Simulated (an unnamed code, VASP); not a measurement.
## GaSb3: VASP beside the unnamed code

```xyz
4
Lattice="0.0000 3.6871 3.4953 3.6871 0.0000 3.4953 3.6871 3.6871 0.0000" Properties=species:S:1:pos:R:3 pbc="T T T"
Ga    0.0000    0.0000    0.0000
Sb    1.8435    1.8435    1.7477
Sb    5.5306    5.5306    5.2430
Sb    3.6871    3.6871    3.4953
```

Alike in both runs: task single point; functional LDA; k mesh 10 × 10 × 10; occupations gaussian, width 0.15 eV; no spin polarisation.

|  | VASP | unnamed code |
| --- | --- | --- |
| version | VASP 6.6.1 | unnamed code |
| potentials or method | VASP PAW LDA potentials, release 64 (Ga_d, Sb), cutoff 520 eV | scalar-relativistic, plane waves, PAW |
| valence electrons in the cell | 28 | 58 |

```tsv
	VASP	unnamed code	unnamed code less VASP
gap on the k mesh at the Fermi level (eV)	none	none	-
pressure (GPa)	0.3	0.2	-0.13
traceless stress, the component that is largest in VASP (GPa)	0.88	0.86	-0.022
```

LDA's correlation is that of Perdew and Zunger in VASP and of Perdew and Wang (1992) in the unnamed code. A gap of «none» marks a metal or a gap that the smearing closes. VASP's potentials hold 28 valence electrons a cell and the unnamed code's 58, so a difference there can come from the potentials and not from the codes.

Neither program's run includes spin-orbit coupling.

Time and hardware:

- unnamed code: 19 s of wall time on 2 threads of an Arm Neoverse N1, started by `dft run input.yaml --threads 2 --pin off --max-ram 4096MiB --backend cpu --events-out ev --progress --plain --runs-dir out`.

Each time is that of a single run on a shared host, so it is rough. A time includes anything else that the run computed. The unnamed code was a development build. These times show the scale of the cost.
